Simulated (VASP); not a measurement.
# Si (P6_3/mmc) in VASP: single point with HSE06

Aim: the single point of Si with HSE06.

Program: VASP 6.6.1. These are calculated values, not measurements. Logs are shortened: lines on timing, memory, paths and dates and some standing lists are left out, and cuts for length are marked.

## Step 1: The cell of the first run

The structure is hexagonal, space group P6_3/mmc (No. 194). Conventional cell: a = 3.890 Å, b = 3.890 Å, c = 6.436 Å, α = 90.00°, β = 90.00°, γ = 120.00°. Si (site symmetry 3m) has 4 Si at 2.39 to 2.41 Å within 3.2 Å.

This isn't the form of Si at room conditions, which is diamond.

## Step 2: Single point, HSE06 (strain +1.5%)

Input file POSCAR:

```
Si
1.0
    3.8896115070      0.0000000000      0.0000000000
   -1.9448057535      3.3685023759      0.0000000000
    0.0000000000      0.0000000000      6.4363350920
Si
4
Direct
    0.3333333333      0.6666666667      0.0004593000
    0.6666666667      0.3333333333      0.5004593000
    0.3333333333      0.6666666667      0.3745407000
    0.6666666667      0.3333333333      0.8745407000
```

Input file INCAR.step1:

```
PREC = Accurate
ENCUT = 520
EDIFF = 1E-5
ISMEAR = 0
SIGMA = 0.01
LREAL = False
LASPH = True
NELM = 100
ALGO = Normal
ISIF = 2
LWAVE = True
LCHARG = False
NBANDS = 16
GGA = PE
```

Input file INCAR.step2:

```
PREC = Accurate
ENCUT = 520
EDIFF = 1E-6
ISMEAR = 0
SIGMA = 0.01
LREAL = False
LASPH = True
NELM = 100
ALGO = Normal
ISIF = 2
LWAVE = False
LCHARG = False
GGA = PE
LHFCALC = True
HFSCREEN = 0.2079
PRECFOCK = Normal
NBANDS = 16
ISTART = 1
```

Input file KPOINTS:

```
Automatic mesh
0
Gamma
  6 6 4
```

Potentials or basis: VASP PAW PBE potentials, release 64 (Si).

Launch:

```
cat potpaw_PBE.64/Si/POTCAR > POTCAR
cp INCAR.step1 INCAR
mpirun -np 1 vasp_std > vasp.out
cp INCAR.step2 INCAR
mpirun -np 1 vasp_std > vasp.out
```

OUTCAR:

```text
PREC = Accurate
   ENCUT = 520
   EDIFF = 1E-6
   ISMEAR = 0
   LREAL = False
   LASPH = True
   NELM = 100
   ISIF = 2
   GGA = PE
   LHFCALC = True
   HFSCREEN = 0.2079
   PRECFOCK = Normal
   ISTART = 1

 ion  position               nearest neighbor table
   1  0.333  0.667  0.000-   4 2.39   4 2.39   4 2.39   3 2.41
   2  0.667  0.333  0.500-   3 2.39   3 2.39   3 2.39   4 2.41
   3  0.333  0.667  0.375-   2 2.39   2 2.39   2 2.39   1 2.41
   4  0.667  0.333  0.875-   1 2.39   1 2.39   1 2.39   2 2.41

  LATTYP: Found a hexagonal cell.
 ALAT       =     3.8896115070
 C/A-ratio  =     1.6547501159

  Lattice vectors:

 A1 = (   3.8896115070,   0.0000000000,   0.0000000000)
 A2 = (  -1.9448057535,   3.3685023759,   0.0000000000)
 A3 = (   0.0000000000,   0.0000000000,   6.4363350920)

Analysis of symmetry for initial positions (statically):
=====================================================================
 Subroutine PRICEL returns:
 Original cell was already a primitive cell.

 Routine SETGRP: Setting up the symmetry group for a
 hexagonal supercell.

 Subroutine GETGRP returns: Found 24 space group operations
 (whereof  6 operations were pure point group operations)
 out of a pool of 24 trial point group operations.

The static configuration has the point symmetry C_3v.
 The point group associated with its full space group is D_6h.

Analysis of symmetry for dynamics (positions and initial velocities):
=====================================================================
 Subroutine PRICEL returns:
 Original cell was already a primitive cell.

 Routine SETGRP: Setting up the symmetry group for a
 hexagonal supercell.

 Subroutine GETGRP returns: Found 24 space group operations
 (whereof  6 operations were pure point group operations)
 out of a pool of 24 trial point group operations.

The dynamic configuration has the point symmetry C_3v.
 The point group associated with its full space group is D_6h.

 Subroutine INISYM returns: Found 24 space group operations
 (whereof  6 operations are pure point group operations),
 and found     1 'primitive' translations

----------------------------------------------------------------------------------------

                                     Primitive cell

  volume of cell :      84.3299

  direct lattice vectors                    reciprocal lattice vectors
     3.889611507  0.000000000  0.000000000     0.257095085  0.148433916  0.000000000
    -1.944805754  3.368502376  0.000000000     0.000000000  0.296867833  0.000000000
     0.000000000  0.000000000  6.436335092     0.000000000  0.000000000  0.155367921

  length of vectors
     3.889611507  3.889611507  6.436335092     0.296867833  0.296867833  0.155367921

  position of ions in fractional coordinates (direct lattice)
     0.333333333  0.666666667  0.000459300
     0.666666667  0.333333333  0.500459300
     0.333333333  0.666666667  0.374540700
     0.666666667  0.333333333  0.874540700

  ion indices of the primitive-cell ions
   primitive index   ion index
                 1           1
                 2           2
                 3           3
                 4           4

----------------------------------------------------------------------------------------

 KPOINTS: Automatic mesh

Automatic generation of k-mesh.
 Grid dimensions read from file:
 generate k-points for:    6    6    4

 Generating k-lattice:

  Cartesian coordinates                     Fractional coordinates (reciprocal lattice)
     0.042849181  0.024738986  0.000000000     0.166666667  0.000000000  0.000000000
     0.000000000  0.049477972  0.000000000     0.000000000  0.166666667  0.000000000
     0.000000000  0.000000000  0.038841980     0.000000000  0.000000000  0.250000000

  Length of vectors
     0.049477972  0.049477972  0.038841980

  Shift w.r.t. Gamma in fractional coordinates (k-lattice)
     0.000000000  0.000000000  0.000000000

 Subroutine IBZKPT returns following result:
 ===========================================

 Found     21 irreducible k-points:

 Following reciprocal coordinates:
            Coordinates               Weight
  0.000000  0.000000  0.000000      1.000000
  0.166667  0.000000  0.000000      6.000000
  0.333333  0.000000  0.000000      6.000000
  0.500000  0.000000  0.000000      3.000000
  0.166667  0.166667  0.000000      6.000000
  0.333333  0.166667  0.000000     12.000000
[... 13 lines left out ...]
  0.333333  0.166667  0.500000     12.000000
  0.333333  0.333333  0.500000      2.000000
   k-points           NKPTS =     21   k-points in BZ     NKDIM =    144   number of bands    NBANDS=     16
   number of dos      NEDOS =    301   number of ions     NIONS =      4
   total plane-waves  NPLWV =  43200
   dimension x,y,z NGX =    30 NGY =   30 NGZ =   48
   dimension x,y,z NGXF=    60 NGYF=   60 NGZF=   96
   ions per type =               4
   NGX,Y,Z   is equivalent  to a cutoff of  12.82, 12.82, 12.40 a.u.
   NGXF,Y,Z  is equivalent  to a cutoff of  25.64, 25.64, 24.80 a.u.
 SYSTEM =  unknown system
   PREC   = accura    normal or accurate (medium, high low for compatibility)
   ISTART =      1    job   : 0-new  1-cont  2-samecut
   ICHARG =      0    charge: 1-file 2-atom 10-const
   ISPIN  =      1    spin polarized calculation?
   LNONCOLLINEAR =      F non collinear calculations
   LSORBIT =      F    spin-orbit coupling
   LASPH  =      T    aspherical Exc in radial PAW
   ENCUT  =  520.0 eV  38.22 Ry    6.18 a.u.   7.23  7.23 11.97*2*pi/ulx,y,z
   NELM   =    100;   NELMIN=  2; NELMDL=  0     # of ELM steps
   EDIFF  = 0.1E-05   stopping-criterion for ELM
   LREAL  =      F    real-space projection
   EDIFFG = 0.1E-04   stopping-criterion for IOM
   NSW    =      0    number of steps for IOM
   IBRION =     -1    ionic relax: 0-MD 1-quasi-New 2-CG
   NFREE  =      0    steps in history (QN), initial steepest desc. (CG)
   ISIF   =      2    stress and relaxation
   ISYM   =      3    0-nonsym 1-usesym 2-fastsym
   POTIM  = 0.5000    time-step for ionic-motion
   TEBEG  =    0.0;   TEEND  =   0.0 temperature during run
   PSTRESS=    0.0 pullay stress
   NELECT =      16.0000    total number of electrons
   NUPDOWN=      -1.0000    fix difference up-down
   EMIN   =  10.00;   EMAX   =-10.00  energy-range for DOS
   EFERMI =   0.00;   METHOD = LEGACY
   ISMEAR =     0;   SIGMA  =   0.01  broadening in eV -4-tet -1-fermi 0-gaus
   EFERMI_NEDOS =   21; number of points for ismear=-14 and -15
   IALGO  =     38    algorithm
   IMIX   =      1    mixing-type and parameters
     AMIX     =   0.40;   BMIX     =  1.00
     AMIX_MAG =   1.60;   BMIX_MAG =  1.00
  volume/ion in A,a.u.               =      21.08       142.27
  Fermi-wavevector in a.u.,A,eV,Ry     =   0.940707  1.777678 12.040192  0.884929
  Thomas-Fermi vector in A             =   2.068145
   LORBIT       =      0    0 simple, 1 ext, 2 COOP (PROOUT), +10 PAW based schemes
   GGA     = PE    functional components
   LHFCALC =     T    Hartree Fock is set to
   PRECFOCK=normal    Normal, Fast or Accurate (Low or Medium for compatibility)
   ENCUT4O =  -1.0   cutoff for four orbital integrals eV
   NKREDX  =     1    reduce k-point grid by
   NKREDY  =     1    reduce k-point grid by
   NKREDZ  =     1    reduce k-point grid by
   AEXX    =    0.2500 exact exchange contribution
   HFSCREEN=    0.2079 screening length (either q_TF or 0.3 A-1)
   HFSCREENC=   0.2079 screening length for correlation (either q_TF or 0.3 A-1)
   ENCUTFOCK=  -1.0 apply spherical cutoff to Coloumb kernel
   IVDW    =     0    specifies the selected vdW correction
   LEPSILON=     F    determine dielectric tensor
   LRPA    =     F    only Hartree local field effects (RPA)
 non-spin polarized calculation
 Gauss-broadening in eV      SIGMA  =   0.01
  energy-cutoff  :      520.00
  volume of cell :       84.33
 maximum number of plane-waves:      2286
 NGX is ok and might be reduce to    30

 number of electron      16.0000002 magnetization

 Free energy of the ion-electron system (eV)
  ---------------------------------------------------
  ext. energy  EPLUGINS =         0.00000000
  ---------------------------------------------------
  free energy    TOTEN  =       -24.97499889 eV

  energy without entropy =      -24.97499889  energy(sigma->0) =      -24.97499889

 E-fermi :   5.3235     XC(G=0):  -7.6865

 val. band max:        5.2211779025   @ k =   0.0000   0.0000   0.0000
 cond. band min:       6.2988683751   @ k =   0.5000   0.0000   0.0000
 fundamental gap:      1.0776904726
 Fermi energy:         5.3234847645

 k-point     1 :       0.0000    0.0000    0.0000
  band No.  band energies     occupation
      1      -7.9606      2.00000
      2      -5.5530      2.00000
      3      -2.4965      2.00000
      4       3.6393      2.00000
      5       3.6393      2.00000
      6       4.8835      2.00000
[... 8 lines left out ...]
     15      10.2147      0.00000
     16      12.0912      0.00000

 k-point     2 :       0.1667    0.0000    0.0000
  band No.  band energies     occupation
      1      -7.6175      2.00000
      2      -5.1986      2.00000
      3      -2.3624      2.00000
      4       1.7070      2.00000
      5       3.0833      2.00000
      6       3.2362      2.00000
[... 8 lines left out ...]
     15      11.3776      0.00000
     16      11.5760      0.00000

 k-point     3 :       0.3333    0.0000    0.0000
  band No.  band energies     occupation
      1      -6.6388      2.00000
      2      -4.1780      2.00000
      3      -2.7432      2.00000
      4       0.1338      2.00000
      5       0.4632      2.00000
      6       2.3205      2.00000
[... 8 lines left out ...]
     15      13.0786      0.00000
     16      13.2947      0.00000

 k-point     4 :       0.5000    0.0000    0.0000
  band No.  band energies     occupation
      1      -5.6380      2.00000
      2      -3.9009      2.00000
      3      -3.1001      2.00000
      4      -1.2454      2.00000
      5       0.3634      2.00000
      6       2.0258      2.00000
[... 8 lines left out ...]
     15      12.5361      0.00000
     16      14.2329      0.00000

 k-point     5 :       0.1667    0.1667    0.0000
  band No.  band energies     occupation
      1      -6.9506      2.00000
      2      -4.5054      2.00000
      3      -2.4353      2.00000
      4       0.5337      2.00000
      5       1.3729      2.00000
      6       1.7568      2.00000
[... 8 lines left out ...]
     15      10.8529      0.00000
     16      12.6014      0.00000

 k-point     6 :       0.3333    0.1667    0.0000
  band No.  band energies     occupation
      1      -5.7659      2.00000
      2      -3.5467      2.00000
      3      -3.2487      2.00000
      4      -0.7436      2.00000
      5       0.3536      2.00000
      6       1.0370      2.00000
[... 8 lines left out ...]
     15      12.4676      0.00000
     16      12.5915      0.00000
[... 210 lines left out ...]
 k-point    18 :       0.5000    0.0000    0.5000
  band No.  band energies     occupation
      1      -4.8980      2.00000
      2      -4.8980      2.00000
      3      -2.5961      2.00000
      4      -2.5961      2.00000
      5       2.6670      2.00000
      6       2.6670      2.00000
[... 8 lines left out ...]
     15      14.0442      0.00000
     16      14.0442      0.00000

 k-point    19 :       0.1667    0.1667    0.5000
  band No.  band energies     occupation
      1      -6.1240      2.00000
      2      -6.1240      2.00000
      3      -0.4343      2.00000
      4      -0.4343      2.00000
      5       2.3536      2.00000
      6       2.3536      2.00000
[... 8 lines left out ...]
     15      11.6619      0.00000
     16      11.6619      0.00000

 k-point    20 :       0.3333    0.1667    0.5000
  band No.  band energies     occupation
      1      -5.0008      2.00000
      2      -5.0008      2.00000
      3      -2.1837      2.00000
      4      -2.1837      2.00000
      5       1.5124      2.00000
      6       1.5124      2.00000
[... 8 lines left out ...]
     15      12.8749      0.00000
     16      12.8749      0.00000

 k-point    21 :       0.3333    0.3333    0.5000
  band No.  band energies     occupation
      1      -4.2994      2.00000
      2      -4.2994      2.00000
      3      -2.8034      2.00000
      4      -2.8034      2.00000
      5       0.5940      2.00000
      6       0.5940      2.00000
[... 8 lines left out ...]
     15      12.3926      0.00000
     16      12.3926      0.00000

------------------------ aborting loop because EDIFF is reached ----------------------------------------

  FORCE on cell =-STRESS in cart. coord.  units (eV):
  Direction    XX          YY          ZZ          XY          YZ          ZX
  --------------------------------------------------------------------------------------
  -------------------------------------------------------------------------------------
  Total       -2.2657358     -2.2657358     -2.5206284      0.0000000     -0.0000000      0.0000000
  in kB      -43.0465271    -43.0465271    -47.8892099      0.0000000     -0.0000000      0.0000000
  external PRESSURE =     -44.6607547 kB  Pullay stress =       0.0000000 kB

 VOLUME and BASIS-vectors are now :
 -----------------------------------------------------------------------------
  energy-cutoff  :      520.00
  volume of cell :       84.33
      direct lattice vectors                 reciprocal lattice vectors
     3.889611507  0.000000000  0.000000000     0.257095085  0.148433916  0.000000000
    -1.944805754  3.368502376  0.000000000     0.000000000  0.296867833  0.000000000
     0.000000000  0.000000000  6.436335092     0.000000000  0.000000000  0.155367921

 POSITION                                       TOTAL-FORCE (eV/Angst)
 -----------------------------------------------------------------------------------
     -0.00000      2.24567      0.00296        -0.000000      0.000000     -0.021078
      1.94481      1.12283      3.22112         0.000000     -0.000000     -0.021078
     -0.00000      2.24567      2.41067        -0.000000      0.000000      0.021078
      1.94481      1.12283      5.62884         0.000000     -0.000000      0.021078
 -----------------------------------------------------------------------------------
    total drift:                               -0.000000      0.000000     -0.000000

  FREE ENERGIE OF THE ION-ELECTRON SYSTEM (eV)
  ---------------------------------------------------
  free  energy   TOTEN  =       -24.9749988885 eV

  energy  without entropy=      -24.9749988885  energy(sigma->0) =      -24.97499889
```

Run time: 44 min. Hardware: 1 thread of Intel Xeon Platinum 8259CL at 2.50GHz (Skylake/Cascade Lake), shared host; peak memory 0.32 GiB.

Results:

| Item | Value |
| --- | --- |
| Free energy | -24.9750 eV |
| Pressure | -4.5 GPa |
| Largest force | 0.021 eV/Å |
| Band gap on the k mesh | 1.08 eV (least direct gap 1.57 eV) |

Forces in eV/Å, atoms in the order of the input:
```
Si   0.000  0.000 -0.021
Si   0.000  0.000 -0.021
Si   0.000  0.000  0.021
Si   0.000  0.000  0.021
```

Caveat: the cell differs from its parent crystal (strain +1.5%); the cell stands under tension; the PAW data sets were made with another functional, which shifts forces and pressure a little. A k mesh can miss the band edges.
